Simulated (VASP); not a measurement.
## InAs: elastic constants with PBE

The system is InAs.

```
In As
1.0
     0.00000    3.01800    3.01800
     3.01800    0.00000    3.01800
     3.01800    3.01800    0.00000
In As
1 1
Cartesian
  0.0000 0.0000 0.0000
  4.5270 4.5270 4.5270
```

```yaml
Program: VASP 6.6.1
Task: elastic constants
Functional: PBE
Potentials_or_basis: VASP PAW PBE potentials, release 64 (In_d, As)
Cutoff: 600 eV
k_mesh: 6 × 6 × 6
Occupations: fermi-dirac, width 0.05 eV
Spin: no spin polarisation
Dipole_correction: no
Ions_in_elastic_constants: relaxed
Further_INCAR_settings: ALGO = Normal; EDIFF = 1e-08; IBRION = 6; POTIM = 0.015; NSW = 1; ISIF = 3
```

The elastic constants C11, C12, C44 are 89, 59, 32 GPa and the voigt bulk modulus is 69 GPa. The highest phonon frequency at Γ, LO-TO splitting left out is 217 cm⁻¹.

Phonon frequencies in cm⁻¹ (negative: imaginary):
| q point | frequencies |
| --- | --- |
| (0.000, 0.000, 0.000) | 0 0 0 217 217 217 |

Elastic tensor in Voigt notation (GPa, in the Cartesian axes of the cell as first typed):
```
89 59 59  0  0  0
59 89 59  0  0  0
59 59 89  0  0  0
 0  0  0 32  0  0
 0  0  0  0 32  0
 0  0  0  0  0 32
```

Clamped-ion elastic tensor (GPa):
```
89 59 59  0  0  0
59 89 59  0  0  0
59 59 89  0  0  0
 0  0  0 64  0  0
 0  0  0  0 64  0
 0  0  0  0  0 64
```

Wall time 4.2 min on 1 thread of Intel(R) Xeon(R) 6975P-C (Granite Rapids) (shared host), peak memory 0.28 GiB.

Note on the elastic constants: the cell is under a pressure of 4.5 GPa, the mean of the first three numbers on the first "in kB" line of OUTCAR. VASP's IBRION = 6 tables leave the pressure out of the nine constants of the upper-left block (C11, C12, …, C33). This is a convention, and it matters only for a stressed cell: the moduli and the test of stability need the slopes of stress against strain, which include it. So 4.5 GPa was added to those nine, and the others, such as C44, are unchanged. That makes C11 89 GPa in place of 84, and the Voigt bulk modulus 69 GPa in place of 64.

Caveat: the cell is under stress, which shifts elastic constants.
